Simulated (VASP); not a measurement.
Here is a VASP 6.6.1 calculation.

The input INCAR:

```
PREC = Accurate ; ENCUT = 520
EDIFF = 1E-6 ; ISMEAR = 0
SIGMA = 0.15 ; LREAL = F
LASPH = T ; NELM = 60
ALGO = Fast ; ISIF = 2
LWAVE = F ; LCHARG = F
GGA = PS ; NBANDS = 32
```

Contents of KPOINTS:

```
Automatic mesh
0
Gamma
  18 18 6
```

The input POSCAR:

```
Ti
1.0
    2.9001878206      0.0000000000      0.0000000000
   -1.4500939103      2.5116363284      0.0000000000
    0.0000000000      0.0000000000      9.1816218367
Ti
4
Direct
    0.3187825516      0.6666666667      0.1250000000
    0.3478841151      0.6666666667      0.6250000000
    0.6666666667      0.3333333333      0.3750000000
    0.6666666667      0.3333333333      0.8750000000
```

Potentials or basis: VASP PAW PBE potentials, release 64 (Ti_sv).

Run with:

```console
$ cat potpaw_PBE.64/Ti_sv/POTCAR > POTCAR
$ mpirun -np 1 vasp_std > vasp.out
```

Predict the largest force.

0.057 eV/Å.

Estimate the pressure.

-0.4 GPa.

What does it give for the band gap on the k mesh?

Zero (bands 24 and 25 overlap by 1.04 eV).

Forces in eV/Å, atoms in the order of the input:
```
Ti   0.057  0.001  0.000
Ti  -0.057  0.001  0.000
Ti   0.000 -0.001  0.000
Ti   0.000 -0.001  0.000
```

Caveat: the cell differs from its parent crystal (atoms displaced along a vibrational mode); the PAW data sets were made with another functional, which shifts forces and pressure a little.

The PBEsol single point behind this (4 atoms in its input) took 17 min on one MPI rank of Intel Xeon 6975P-C (Granite Rapids). The host was shared with other jobs.
